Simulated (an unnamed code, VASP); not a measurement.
## One calculation of Cs, two programs

INCAR

```
SYSTEM = Cs
PREC = Accurate ; ENCUT = 520
EDIFF = 1E-6 ; ISMEAR = -1
SIGMA = 0.05 ; LREAL = .False.
LASPH = .True. ; NELM = 100
ALGO = Normal ; ISIF = 2
LWAVE = .False. ; LCHARG = .False.
GGA = PE ; NBANDS = 16
```

Contents of KPOINTS:

```
Automatic mesh
0
Gamma
  6 6 3
  0 0 0
```

POSCAR

```
Cs
1.0
    5.5663060538      0.0000000000      0.0000000000
   -2.7831530269      4.8205624479      0.0000000000
    0.0000000000      0.0000000000      9.2584789600
Cs
2
Direct
    0.6666666667      0.3333333333      0.7500000000
    0.3333333333      0.6666666667      0.2500000000
```

input.yaml

```yaml
crystal:
  lattice:
    - [5.5663060538, 0.0, 0.0]
    - [-2.7831530269, 4.8205624479, 0.0]
    - [0.0, 0.0, 9.25847896]
  atoms:
    - { symbol: Cs, position: [0.6666666667, 0.3333333333, 0.75] }
    - { symbol: Cs, position: [0.3333333333, 0.6666666667, 0.25] }
hamiltonian:
  xc: pbe
  pseudopotentials: { kind: paw }
kpoints:
  mp_grid: { grid: [6, 6, 3] }
scf:
  occupations: { method: fermi_dirac, width: 0.05 }
output:
  forces: true
  stress: true
  eigenvalues: true
  write_density: true
  write_potential: true
  elf: true
  volumetric_format: npy
```

Alike in both runs: task single point; functional PBE; k mesh 6 × 6 × 3; occupations fermi-dirac, width 0.05 eV; no spin polarisation.

|  | VASP | unnamed code |
| --- | --- | --- |
| version | VASP 6.6.1 | unnamed code |
| potentials or method | VASP PAW PBE potentials, release 64 (Cs_sv) | unnamed-code PAW |
| plane-wave cutoff (eV) | 520 | 420 |
| valence electrons in the cell | 18 | 18 |

```csv
,VASP,unnamed code,unnamed code less VASP
gap on the k mesh at the Fermi level (eV),none,none,-
pressure (GPa),-0.1,-0.1,+0.01
"traceless stress, the component that is largest in VASP (GPa)",-0.05,-0.05,0.000
```

A gap of «none» marks a metal or a gap that the smearing closes. The functional is the same, so the differences come from potentials, cutoffs and numerics.

Spin-orbit coupling is off throughout.

Run times:

|  | VASP | unnamed code |
| --- | --- | --- |
| wall time | not given | 3.1 s |
| run on | 1 core | 2 threads |
| processor | Intel Xeon Platinum 8259CL (Skylake/Cascade Lake) | Intel Xeon at 2.7 GHz |
| launch command | `mpirun -np 1 vasp_std > vasp.out` | `dft run input.yaml --threads 2 --pin off --max-ram 5120MiB --backend cpu --events-out ev --progress --plain --runs-dir out` |

Each run was timed once on a shared host, so it is rough. A run may also have computed things that aren't shown. The unnamed code was a development build.
